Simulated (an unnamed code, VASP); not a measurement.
CsSnBr3: VASP beside the unnamed code

```
Cs Sn Br
1.0
     5.84115    0.00000    0.00000
     0.00000    5.84115    0.00000
     0.00000    0.00000    5.84115
Cs Sn Br
1 1 3
Direct
  0.00000 0.00000 0.00000
  0.50000 0.50000 0.50000
  0.50000 0.50000 0.00000
  0.50000 0.00000 0.50000
  0.00000 0.50000 0.50000
```

Alike in both runs: task single point; functional PBE; k mesh 4 × 4 × 4; no spin polarisation.

```csv
,VASP,unnamed code
version,VASP 6.6.1,unnamed code
potentials or method,"VASP PAW PBE potentials, release 64 (Cs_sv, Sn_d, Br)",plane waves
plane-wave cutoff (eV),500,420
occupations,"gaussian, width 0.01 eV",fixed
valence electrons in the cell,44,44
```

```csv
,VASP,unnamed code,unnamed code less VASP
gap on the k mesh at the Fermi level (eV),0.50,0.50,0.000
pressure (GPa),0.7,0.7,+0.01
```

Spin-orbit coupling is off throughout.

Cost of the runs:

|  | VASP | unnamed code |
| --- | --- | --- |
| wall time | not given | 1.6 s |
| run on | 1 core | 4 threads |
| processor | Intel Xeon 8259CL | Arm Neoverse V2 |
| launch command | `mpirun -np 1 vasp_std > vasp.out` | `dft run input.yaml --threads 4 --pin off --max-ram 4608MiB --backend cpu --events-out ev --progress --plain --runs-dir out` |

Each run was timed once on a shared host, so it is rough. A run may also have computed things that aren't shown. The unnamed code was a development build. These times show the scale of the cost.
